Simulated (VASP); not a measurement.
**LuBr: single point with PBE**

The system is LuBr.

```
CELL_PARAMETERS angstrom
3.60687 0.00000 0.00000
-1.80344 3.12364 0.00000
0.00000 0.00000 9.87175
ATOMIC_POSITIONS crystal
Lu 0.33333 0.66667 0.33099
Lu 0.66667 0.33333 0.83099
Br 0.33333 0.66667 0.04401
Br 0.66667 0.33333 0.54401
```

```yaml
Program: VASP 6.6.1
Task: single point
Functional: PBE
Potentials_or_basis: VASP PAW PBE potentials, release 64 (Lu, Br)
Cutoff: 600 eV
k_mesh: 5 × 5 × 2
Occupations: fermi-dirac, width 0.05 eV
Spin: no spin polarisation
```

| Quantity | Value |
| --- | --- |
| Pressure | 0.2 GPa |
| Largest force | 0.014 eV/Å |
| Band gap on the k mesh | 0.57 eV (least direct gap 0.64 eV) |

Forces in eV/Å, atoms in the order of the input:
```
Lu   0.000  0.000 -0.014
Lu   0.000  0.000 -0.014
Br   0.000  0.000  0.014
Br   0.000  0.000  0.014
```

Stress tensor (GPa, compression positive):
```
0.01 0.00 0.00
0.00 0.01 0.00
0.00 0.00 0.71
```

Levels at points of the mesh, in eV from the valence-band top:
```tsv
k point	band 29	band 30	band 31	band 32	band 33	band 34	band 35	band 36
(0.00, 0.00, 0.00)	-3.12	-3.12	-3.01	-1.40	2.06	2.06	2.19	2.19
(0.00, 0.00, 0.50)	-3.21	-3.21	-2.08	-2.08	2.13	2.13	2.13	2.13
```

Run time: 120 s on 1 thread of Intel(R) Xeon(R) Processor (Emerald Rapids), on a shared host, peak memory 0.27 GiB.

Caveat: spin-orbit coupling is left out, which moves the levels of the heavy elements. A k mesh can miss the band edges.
